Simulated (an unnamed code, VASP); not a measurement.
SnO in VASP and in the unnamed code

```
Sn O
1.0
     3.44956    0.00000    0.00000
     0.00000    5.83402    0.00000
     0.00000    0.00000    3.99368
Sn O
2 2
Direct
  0.00000 0.23191 0.51314
  0.50000 0.76809 0.01314
  0.00000 0.89125 0.73686
  0.50000 0.10875 0.23686
```

Alike in both runs: task single point; functional PBEsol; dispersion D3(BJ); k mesh 10 × 6 × 8; occupations gaussian, width 0.05 eV; no spin polarisation.

```csv
,VASP,unnamed code
version,VASP 6.6.1,unnamed code
potentials or method,"VASP PAW PBE potentials, release 64 (Sn_d, O)","scalar-relativistic, plane waves, PAW"
plane-wave cutoff (eV),520,420
valence electrons in the cell,40,40
```

VASP gave:

| Property | Result |
| --- | --- |
| gap on the k mesh at the Fermi level (eV) | 1.34 |
| least direct gap on the mesh (eV) | 2.20 |
| pressure (GPa) | -5.7 |
| traceless stress, the component that is largest in VASP (GPa) | 1.61 |
| rms of the force components (eV/Å) | 0.255 |

Which values does the unnamed code return?

gap on the k mesh at the Fermi level (eV): 1.35; least direct gap on the mesh (eV): 2.21; pressure (GPa): -5.9; traceless stress, the component that is largest in VASP (GPa): 1.71; rms of the force components (eV/Å): 0.283.

VASP's potentials were made for PBE, not for PBEsol. Atom by atom the forces differ by 0.032 eV/Å (rms over components).

Time and hardware:

- unnamed code: 32 s of wall time on 1 thread of an Intel Xeon at 2.5 GHz (Skylake/Cascade Lake), started by `dft run input.yaml --threads 1 --pin off --max-ram 2560MiB --backend cpu --events-out ev --progress --plain --runs-dir out`.

Each run was timed once on a shared host, so it is rough. A time includes anything else that the run computed. The unnamed code was a development build.
